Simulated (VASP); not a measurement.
Runs of VASP 6.6.1 on Se. The structure is that of space group Pm-3m (No. 221), or close to it. The cells are those of the table. This isn't the form of Se at room conditions, which is trigonal, of chains.

| task | cell | cutoff (eV) | smearing | gap on the mesh (eV) | pressure (GPa) |
| --- | --- | --- | --- | --- | --- |
| single point | a = 3.178 Å, angles 60.0°, 2 atoms | 500 | fermi-dirac 0.08 eV | none | (a) |
| single point | a = 4.004 Å, angles 60.0°, 2 atoms | 500 | fermi-dirac 0.08 eV | none | 0.0 |
| relaxation of shape and atoms at fixed volume | relaxed from a = 3.717 Å, angles 60.0°, 2 atoms | 600 | fermi-dirac 0.08 eV | none | 26.1 |
| single point | a = 3.377 Å, angles 60.0°, 2 atoms | 500 | tetrahedron | none | 106.3 |
| single point | a = 3.717 Å, angles 60.0°, 2 atoms | 500 | fermi-dirac 0.08 eV | none | 26.1 |

Alike in all rows: level PBE; potentials or basis VASP PAW PBE potentials, release 64 (Se); no spin polarisation; k mesh 13 × 13 × 13.

Question: Estimate the missing entries.

Answer: (a) 198.1.

Caveats: the cell stands under pressure (at least some runs); tetrahedron occupations give inexact forces and stress in metals (at least some runs).

A k mesh can miss the band edges, and the runs leave out spin-orbit coupling on Se.

A gap of «none» marks levels without a gap at the run's occupations.

Wall-clock times with 2 atoms in the input: PBE cell relaxation, 47 s on one MPI rank of AMD EPYC 9R45 (Zen 5); PBE single point (4 runs), 20 s to 2.2 min each on one MPI rank of Intel Xeon 8481C. Launch command: `mpirun -np 1 vasp_std > vasp.out`. Each time covers all that its run computed. The hosts were shared with other jobs, which can slow a run.
